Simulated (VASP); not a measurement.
## Si: single point with PBE

Crystal: Si.

```
Si
1.0
    -1.31704    1.46466    1.88190
     1.31704   -1.46466    1.88190
     1.31704    1.46466   -1.88190
Si
1
Direct
  0.00000 0.00000 0.00000
```

The cell was generated, and may not be a known phase.

- Program: VASP 6.6.1
- Task: single point
- Functional: PBE
- Potentials or basis: VASP PAW PBE potentials, release 64 (Si)
- Cutoff: 520 eV
- k mesh: 8 × 8 × 8
- Occupations: gaussian, width 0.1 eV
- Spin: no spin polarisation
- Dipole correction: no
- Further INCAR settings: ALGO = Normal; EDIFF = 1e-07; NBANDS = 8

- Pressure: -0.1 GPa
- Band gap on the k mesh: zero (bands 2 and 3 overlap by 12.81 eV)

Stress tensor (GPa, compression positive):
```
-0.05  0.00  0.00
 0.00 -0.04  0.00
 0.00  0.00 -0.16
```

Levels at points of the mesh, in eV from the Fermi level:
| k point | band 1 | band 2 | band 3 | band 4 | band 5 |
| --- | --- | --- | --- | --- | --- |
| (0.00, 0.00, 0.00) | -14.63 | 9.45 | 9.99 | 10.28 | 11.75 |
| (0.50, 0.00, 0.00) | -8.50 | -7.35 | 9.21 | 9.33 | 10.80 |
| (0.00, 0.50, 0.00) | -7.05 | -6.88 | 6.75 | 7.93 | 8.75 |
| (0.50, 0.50, 0.00) | -5.74 | -4.98 | 3.14 | 3.53 | 4.42 |
| (0.50, 0.50, 0.50) | -5.12 | -4.13 | 0.68 | 3.08 | 4.45 |

Wall time 4.7 s on 1 thread of Intel(R) Xeon(R) Platinum 8559C (Emerald Rapids), with other jobs on the host, peak memory 0.12 GiB.

Caveat: the k points lie up to 0.36 Å⁻¹ apart, too coarse for converged energies and pressures of a metal.
